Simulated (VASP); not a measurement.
LaSi2, 3 atoms in the cell. The cell holds a slab with vacuum, 3 atoms: a = 4.013 Å, b = 4.013 Å, c = 30.000 Å, α = 90.00°, β = 90.00°, γ = 120.00°.  This cell differs from its parent crystal: biaxial strain +0.040, then relaxed in part.

* Program: VASP 6.6.1
* Task: single point
* Functional: PBE
* Dispersion: D3(BJ)
* Potentials or basis: VASP PAW PBE potentials, release 64 (La, Si)
* Cutoff: 400 eV
* k mesh: 12 × 12 × 1
* Occupations: gaussian, width 0.1 eV
* Spin: no spin polarisation
* Dipole correction: yes
* Further INCAR settings: ALGO = Normal; EDIFF = 1e-06; NBANDS = 16; NELMDL = -8

Potentials or basis: VASP PAW PBE potentials, release 64 (La, Si).

The run is started by

```sh
$ cat potpaw_PBE.64/La/POTCAR potpaw_PBE.64/Si/POTCAR > POTCAR
$ mpirun -np 1 vasp_std > vasp.out
```

Hardware: 1 thread of Intel(R) Xeon(R) Processor (Emerald Rapids), with other jobs on the host.

Question: How long does it take, and how much memory?

Answer: It took 3.4 min on 1 thread of Intel(R) Xeon(R) Processor (Emerald Rapids) (shared host), peak memory 0.47 GiB. Counts: scf iterations 28, k points 19.
